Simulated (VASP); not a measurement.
# Sb (P6_3/mmc) in VASP: a series of runs

Sb is run at these levels: PBE+D3(BJ); tasks: single point.

Everything below comes from runs of VASP 6.6.1. Logs are shortened: lines on timing, memory, paths and dates and some standing lists are left out, and cuts for length are marked.

## Step 1: The cell of the first run

Symmetry: P6_3/mmc, No. 194, hexagonal system. The conventional cell has a = 3.369 Å, b = 3.369 Å, c = 5.410 Å, α = 90.00°, β = 90.00°, γ = 120.00°. Sb (site symmetry -6m2) has 12 Sb at 3.33 to 3.37 Å within 4.4 Å.

This isn't the form of Sb at room conditions, which is rhombohedral.

## Step 2: Single point, PBE+D3(BJ) (strain +0.000 along x and y, +0.015 along z)

INCAR

```
ALGO = Normal
EDIFF = 1E-7
ENCUT = 520
GGA = PE
ISIF = 2
ISMEAR = 0
IVDW = 12
LASPH = T
LCHARG = F
LREAL = F
LWAVE = F
NBANDS = 12
NELM = 100
PREC = Accurate
SIGMA = 0.15
```

KPOINTS

```
k-points
0
Gamma
  18 18 10
```

POSCAR

```
Sb
1.0
    3.3690001795      0.0000000000      0.0000000000
   -1.6845000898      2.9176397408      0.0000000000
    0.0000000000      0.0000000000      5.4099500000
Sb
2
Direct
    0.3333333333      0.6666666667      0.2500000000
    0.6666666667      0.3333333333      0.7500000000
```

Potentials or basis: VASP PAW PBE potentials, release 64 (Sb).

Run with:

```bash
> cat potpaw_PBE.64/Sb/POTCAR > POTCAR
> mpirun -np 1 vasp_std > vasp.out
```

OUTCAR:

```text
EDIFF = 1E-7
   ENCUT = 520
   GGA = PE
   ISIF = 2
   ISMEAR = 0
   IVDW = 12
   LASPH = T
   LREAL = F
   NELM = 100
   PREC = Accurate
 IVDW          = 12

 ion  position               nearest neighbor table
   1  0.333  0.667  0.250-   2 3.33   2 3.33   2 3.33   2 3.33   2 3.33   2 3.33
   2  0.667  0.333  0.750-   1 3.33   1 3.33   1 3.33   1 3.33   1 3.33   1 3.33

  LATTYP: Found a hexagonal cell.
 ALAT       =     3.3690001795
 C/A-ratio  =     1.6058028233

  Lattice vectors:

 A1 = (   3.3690001795,   0.0000000000,   0.0000000000)
 A2 = (  -1.6845000898,   2.9176397408,   0.0000000000)
 A3 = (   0.0000000000,   0.0000000000,   5.4099500000)

Analysis of symmetry for initial positions (statically):
=====================================================================
 Subroutine PRICEL returns:
 Original cell was already a primitive cell.

 Routine SETGRP: Setting up the symmetry group for a
 hexagonal supercell.

 Subroutine GETGRP returns: Found 24 space group operations
 (whereof 12 operations were pure point group operations)
 out of a pool of 24 trial point group operations.

The static configuration has the point symmetry D_3d.
 The point group associated with its full space group is D_6h.

Analysis of symmetry for dynamics (positions and initial velocities):
=====================================================================
 Subroutine PRICEL returns:
 Original cell was already a primitive cell.

 Routine SETGRP: Setting up the symmetry group for a
 hexagonal supercell.

 Subroutine GETGRP returns: Found 24 space group operations
 (whereof 12 operations were pure point group operations)
 out of a pool of 24 trial point group operations.

The dynamic configuration has the point symmetry D_3d.
 The point group associated with its full space group is D_6h.

 Subroutine INISYM returns: Found 24 space group operations
 (whereof 12 operations are pure point group operations),
 and found     1 'primitive' translations

----------------------------------------------------------------------------------------

                                     Primitive cell

  volume of cell :      53.1773

  direct lattice vectors                    reciprocal lattice vectors
     3.369000179  0.000000000  0.000000000     0.296823968  0.171371398  0.000000000
    -1.684500090  2.917639741  0.000000000     0.000000000  0.342742795  0.000000000
     0.000000000  0.000000000  5.409950000     0.000000000  0.000000000  0.184844592

  length of vectors
     3.369000179  3.369000180  5.409950000     0.342742795  0.342742795  0.184844592

  position of ions in fractional coordinates (direct lattice)
     0.333333333  0.666666667  0.250000000
     0.666666667  0.333333333  0.750000000

  ion indices of the primitive-cell ions
   primitive index   ion index
                 1           1
                 2           2

----------------------------------------------------------------------------------------

 KPOINTS: k-points

Automatic generation of k-mesh.
 Grid dimensions read from file:
 generate k-points for:   18   18   10

 Generating k-lattice:

  Cartesian coordinates                     Fractional coordinates (reciprocal lattice)
     0.016490220  0.009520633  0.000000000     0.055555556 -0.000000000  0.000000000
     0.000000000  0.019041266  0.000000000     0.000000000  0.055555556  0.000000000
     0.000000000  0.000000000  0.018484459     0.000000000  0.000000000  0.100000000

  Length of vectors
     0.019041266  0.019041266  0.018484459

  Shift w.r.t. Gamma in fractional coordinates (k-lattice)
     0.000000000  0.000000000  0.000000000

 Subroutine IBZKPT returns following result:
 ===========================================

 Found    222 irreducible k-points:

 Following reciprocal coordinates:
            Coordinates               Weight
  0.000000  0.000000  0.000000      1.000000
  0.055556 -0.000000  0.000000      6.000000
  0.111111 -0.000000  0.000000      6.000000
  0.166667  0.000000  0.000000      6.000000
  0.222222  0.000000  0.000000      6.000000
  0.277778 -0.000000  0.000000      6.000000
[... 16 lines left out ...]
  0.333333  0.111111  0.000000     12.000000
  0.388889  0.111111  0.000000     12.000000
 [... further k-points ...]
   k-points           NKPTS =    222   k-points in BZ     NKDIM =    222   number of bands    NBANDS=     12
   number of dos      NEDOS =    301   number of ions     NIONS =      2
   total plane-waves  NPLWV =  31360
   dimension x,y,z NGX =    28 NGY =   28 NGZ =   40
   dimension x,y,z NGXF=    56 NGYF=   56 NGZF=   80
   ions per type =               2
   NGX,Y,Z   is equivalent  to a cutoff of  13.82, 13.82, 12.29 a.u.
   NGXF,Y,Z  is equivalent  to a cutoff of  27.63, 27.63, 24.58 a.u.
 SYSTEM =  unknown system
   PREC   = accura    normal or accurate (medium, high low for compatibility)
   ISTART =      0    job   : 0-new  1-cont  2-samecut
   ICHARG =      2    charge: 1-file 2-atom 10-const
   ISPIN  =      1    spin polarized calculation?
   LNONCOLLINEAR =      F non collinear calculations
   LSORBIT =      F    spin-orbit coupling
   LASPH  =      T    aspherical Exc in radial PAW
   ENCUT  =  520.0 eV  38.22 Ry    6.18 a.u.   6.26  6.26 10.06*2*pi/ulx,y,z
   NELM   =    100;   NELMIN=  2; NELMDL= -5     # of ELM steps
   EDIFF  = 0.1E-06   stopping-criterion for ELM
   LREAL  =      F    real-space projection
   EDIFFG = 0.1E-05   stopping-criterion for IOM
   NSW    =      0    number of steps for IOM
   IBRION =     -1    ionic relax: 0-MD 1-quasi-New 2-CG
   NFREE  =      0    steps in history (QN), initial steepest desc. (CG)
   ISIF   =      2    stress and relaxation
   ISYM   =      2    0-nonsym 1-usesym 2-fastsym
   POTIM  = 0.5000    time-step for ionic-motion
   TEBEG  =    0.0;   TEEND  =   0.0 temperature during run
   PSTRESS=    0.0 pullay stress
   NELECT =      10.0000    total number of electrons
   NUPDOWN=      -1.0000    fix difference up-down
   EMIN   =  10.00;   EMAX   =-10.00  energy-range for DOS
   EFERMI =   0.00;   METHOD = LEGACY
   ISMEAR =     0;   SIGMA  =   0.15  broadening in eV -4-tet -1-fermi 0-gaus
   EFERMI_NEDOS =   21; number of points for ismear=-14 and -15
   IALGO  =     38    algorithm
   IMIX   =      4    mixing-type and parameters
     AMIX     =   0.40;   BMIX     =  1.00
     AMIX_MAG =   1.60;   BMIX_MAG =  1.00
  volume/ion in A,a.u.               =      26.59       179.43
  Fermi-wavevector in a.u.,A,eV,Ry     =   0.937921  1.772413 11.968984  0.879695
  Thomas-Fermi vector in A             =   2.065080
   LORBIT       =      0    0 simple, 1 ext, 2 COOP (PROOUT), +10 PAW based schemes
   GGA     = PE    functional components
   LHFCALC =     F    Hartree Fock is set to
   AEXX    =    0.0000 exact exchange contribution
   IVDW    =    12    specifies the selected vdW correction
   LEPSILON=     F    determine dielectric tensor
   LRPA    =     F    only Hartree local field effects (RPA)
 non-spin polarized calculation
 Gauss-broadening in eV      SIGMA  =   0.15
  energy-cutoff  :      520.00
  volume of cell :       53.18
 maximum number of plane-waves:      1454
 NGX is ok and might be reduce to    28

 number of electron      10.0000000 magnetization

 number of electron       9.9999999 magnetization

 Free energy of the ion-electron system (eV)
  ---------------------------------------------------
  ext. energy  EPLUGINS =         0.00000000
  ---------------------------------------------------
  free energy    TOTEN  =        -7.72185995 eV

  energy without entropy =       -7.70688965  energy(sigma->0) =       -7.71437480

 E-fermi :   8.6904     XC(G=0): -10.2867

 val. band max:        8.6893168580   @ k =   0.1667   0.1111   0.0000
 cond. band min:       8.7046552798   @ k =   0.3889   0.2222   0.2000
 fundamental gap:      0.0153384218
 Fermi energy:         8.6904285658

 k-point     1 :       0.0000    0.0000    0.0000
  band No.  band energies     occupation
      1      -4.3347      2.00000
      2      -0.3442      2.00000
      3       2.8222      2.00000
      4      12.1348      0.00000
      5      12.1348      0.00000
      6      13.8449      0.00000
      7      13.8449      0.00000
      8      14.4379      0.00000
      9      16.2288      0.00000
     10      17.5746      0.00000
     11      18.5935      0.00000
     12      18.5935      0.00000

 k-point     2 :       0.0556   -0.0000    0.0000
  band No.  band energies     occupation
      1      -4.2805      2.00000
      2      -0.2971      2.00000
      3       2.8789      2.00000
      4      11.5291      0.00000
      5      11.9096      0.00000
      6      13.5523      0.00000
      7      13.9227      0.00000
      8      14.3644      0.00000
      9      16.5786      0.00000
     10      17.3743      0.00000
     11      18.5842      0.00000
     12      18.7813      0.00000

 k-point     3 :       0.1111   -0.0000    0.0000
  band No.  band energies     occupation
      1      -4.1181      2.00000
      2      -0.1573      2.00000
      3       3.0484      2.00000
      4      10.2559      0.00000
      5      11.4116      0.00000
      6      12.7719      0.00000
      7      13.9665      0.00000
      8      14.1074      0.00000
      9      16.2490      0.00000
     10      17.7395      0.00000
     11      18.5880      0.00000
     12      18.7616      0.00000
[... 286 lines left out ...]
 k-point    23 :       0.3333    0.1111    0.0000
  band No.  band energies     occupation
      1      -1.6392      2.00000
      2       1.1957      2.00000
      3       4.5172      2.00000
      4       5.5828      2.00000
      5       6.8531      2.00000
      6       8.2726      1.99992
      7       9.7939      0.00000
      8      11.3654      0.00000
      9      14.8282      0.00000
     10      14.8465      0.00000
     11      18.8748      0.00000
     12      19.2608      0.00000

 k-point    24 :       0.3889    0.1111    0.0000
  band No.  band energies     occupation
      1      -0.9964      2.00000
      2       0.9230      2.00000
      3       4.3951      2.00000
      4       6.2080      2.00000
      5       6.2152      2.00000
      6       7.8613      2.00000
      7       8.9619      0.01048
      8      11.2009      0.00000
      9      14.6336      0.00000
     10      14.6932      0.00000
     11      18.8141      0.00000
     12      19.3992      0.00000

 [... further k-points ...]

------------------------ aborting loop because EDIFF is reached ----------------------------------------

 Edisp (eV)   -1.06242

 E8    (eV) :    -0.4904

  FORCE on cell =-STRESS in cart. coord.  units (eV):
  Direction    XX          YY          ZZ          XY          YZ          ZX
  --------------------------------------------------------------------------------------
  -------------------------------------------------------------------------------------
  Total      -0.60667    -0.60667    -0.11565     0.00000     0.00000     0.00000
  in kB     -18.27840   -18.27840    -3.48443     0.00000     0.00000     0.00000
  external pressure =      -13.35 kB  Pullay stress =        0.00 kB

 VOLUME and BASIS-vectors are now :
 -----------------------------------------------------------------------------
  energy-cutoff  :      520.00
  volume of cell :       53.18
      direct lattice vectors                 reciprocal lattice vectors
     3.369000179  0.000000000  0.000000000     0.296823968  0.171371398  0.000000000
    -1.684500090  2.917639741  0.000000000     0.000000000  0.342742795  0.000000000
     0.000000000  0.000000000  5.409950000     0.000000000  0.000000000  0.184844592

 POSITION                                       TOTAL-FORCE (eV/Angst)
 -----------------------------------------------------------------------------------
     -0.00000      1.94509      1.35249        -0.000000     -0.000000      0.000000
      1.68450      0.97255      4.05746         0.000000      0.000000      0.000000
 -----------------------------------------------------------------------------------
    total drift:                               -0.000000      0.000000      0.000000

  FREE ENERGIE OF THE ION-ELECTRON SYSTEM (eV)
  ---------------------------------------------------
  free  energy   TOTEN  =        -8.7842763869 eV

  energy  without entropy=       -8.7693060832  energy(sigma->0) =       -8.77679124
```

Run time: 1.8 min. Hardware: 1 thread of AMD EPYC 7R13 (Zen 3), shared host; peak memory 0.24 GiB.

Results:

```yaml
Free_energy: -8.7843 eV
Pressure: -1.3 GPa
Band_gap_on_the_k_mesh: zero (bands 5 and 6 overlap by 7.56 eV)
Dispersion_energy_per_atom: -0.531 eV
```

Levels at points of the mesh, in eV from the Fermi level:
| k point | band 1 | band 2 | band 3 | band 4 | band 5 | band 6 | band 7 | band 8 | band 9 | band 10 |
| --- | --- | --- | --- | --- | --- | --- | --- | --- | --- | --- |
| (0.00, 0.00, 0.00) | -13.03 | -9.03 | -5.87 | 3.44 | 3.44 | 5.15 | 5.15 | 5.75 | 7.54 | 8.88 |
| (0.50, 0.00, 0.00) | -9.47 | -8.12 | -4.28 | -2.97 | -2.33 | -0.16 | 0.25 | 3.71 | 4.33 | 7.50 |
| (0.00, 0.00, 0.50) | -11.75 | -11.75 | -0.61 | -0.61 | 4.29 | 4.29 | 4.29 | 4.29 | 8.51 | 8.51 |
| (0.50, 0.00, 0.50) | -8.55 | -8.55 | -5.39 | -5.39 | 1.54 | 1.54 | 1.91 | 1.91 | 5.78 | 5.78 |

Caveat: the cell differs from its parent crystal (strain +0.000 along x and y, +0.015 along z); spin-orbit coupling is left out, which moves the levels of the heavy elements.

## Step 3: Single point, PBE+D3(BJ) (strain +0.015 along x and y, -0.015 along z)

INCAR

```
SYSTEM = Sb
  PREC = Accurate
  ENCUT = 520
  EDIFF = 1E-6
  ISMEAR = 0
  SIGMA = 0.15
  LREAL = .FALSE.
  LASPH = .TRUE.
  NELM = 80
  ALGO = Normal
  ISIF = 2
  LWAVE = .FALSE.
  LCHARG = .TRUE.
  GGA = PE
  IVDW = 12
  LELF = .TRUE.
  LVHAR = .TRUE.
  NBANDS = 12
```

KPOINTS

```
Automatic mesh
0
G
  18 18 10
  0 0 0
```

POSCAR

```
Sb
1.0
    3.4195351822      0.0000000000      0.0000000000
   -1.7097675911      2.9614043369      0.0000000000
    0.0000000000      0.0000000000      5.2500500000
Sb
2
Direct
    0.3333333333      0.6666666667      0.2500000000
    0.6666666667      0.3333333333      0.7500000000
```

Potentials or basis: VASP PAW PBE potentials, release 64 (Sb).

Run with:

```bash
> cat potpaw_PBE.64/Sb/POTCAR > POTCAR
> mpirun -np 1 vasp_std > vasp.out
```

Wall time 95 s (1 thread of AMD EPYC 7R13 (Zen 3), shared host); peak memory 0.24 GiB.

Results (log left out):

```
Free energy                : -8.7718 eV
Pressure                   : -1.2 GPa
Band gap on the k mesh     : zero (bands 5 and 6 overlap by 7.12 eV)
Dispersion energy per atom : -0.531 eV
```

Stress tensor (GPa, compression positive):
```
-1.32  0.00  0.00
 0.00 -1.32  0.00
 0.00  0.00 -1.01
```

Levels at points of the mesh, in eV from the Fermi level:
| k point | band 3 | band 4 | band 5 | band 6 | band 7 | band 8 |
| --- | --- | --- | --- | --- | --- | --- |
| (0.00, 0.00, 0.00) | -5.75 | 2.97 | 2.97 | 4.85 | 4.85 | 6.33 |
| (0.50, 0.00, 0.00) | -4.01 | -2.58 | -2.35 | -0.13 | -0.08 | 3.79 |
| (0.00, 0.00, 0.50) | -0.04 | -0.04 | 3.91 | 3.91 | 3.91 | 3.91 |
| (0.50, 0.00, 0.50) | -5.37 | -5.37 | 1.33 | 1.33 | 2.19 | 2.19 |

Caveat: the cell differs from its parent crystal (strain +0.015 along x and y, -0.015 along z); spin-orbit coupling is left out, which moves the levels of the heavy elements.

(Part 1 of 2 ends here.)
